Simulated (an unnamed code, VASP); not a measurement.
Zn2Ga2O3: VASP beside the unnamed code

```xyz
7
Lattice="3.0578 0.0000 0.0000 -1.5289 2.6481 0.0000 0.0000 0.0000 11.9390" Properties=species:S:1:pos:R:3 pbc="T T T"
Zn    0.0000    1.7654    1.2483
Zn    1.5289    0.8827   10.6907
Ga    0.0000    0.0000    7.9923
Ga    0.0000    0.0000    3.9467
O     1.5289    0.8827    2.4743
O     0.0000    1.7654    9.4647
O     0.0000    0.0000    0.0000
```

Alike in both runs: functional PBE; k mesh 4 × 4 × 1; occupations gaussian, width 0.15 eV; no spin polarisation.

The unnamed code relaxed the structure, and its values are those at the end. VASP's run is a single point on that final structure, the one shown.

|  | VASP | unnamed code |
| --- | --- | --- |
| version | VASP 6.6.1 | unnamed code |
| potentials or method | VASP PAW PBE potentials, release 64 (Zn, Ga_d, O) | scalar-relativistic, plane waves, PAW |
| plane-wave cutoff (eV) | 520 | 420 |
| valence electrons in the cell | 68 | 68 |

```csv
,VASP,unnamed code,unnamed code less VASP
gap on the k mesh at the Fermi level (eV),0.82,0.84,+0.019
least direct gap on the mesh (eV),1.61,1.61,+0.002
pressure (GPa),0.6,0.1,-0.50
rms of the force components (eV/Å),0.015,0.009,-0.0062
```

The k mesh is coarse, so the values compare programs but aren't converged.

Run times:

|  | VASP | unnamed code |
| --- | --- | --- |
| wall time | not given | 12 s |
| run on | 1 core | 1 thread |
| processor | Intel Xeon 6975P-C (Granite Rapids) | Intel Xeon at 2.7 GHz |
| launch command | `mpirun -np 1 vasp_std > vasp.out` | `dft run input.yaml --threads 1 --pin off --max-ram 2560MiB --backend cpu --events-out ev --progress --plain --runs-dir out` |

Each time is that of a single run on a shared host, so it is rough. The unnamed code's time covers its whole relaxation, of 6 steps. The unnamed code was a development build. These times show the scale of the cost.
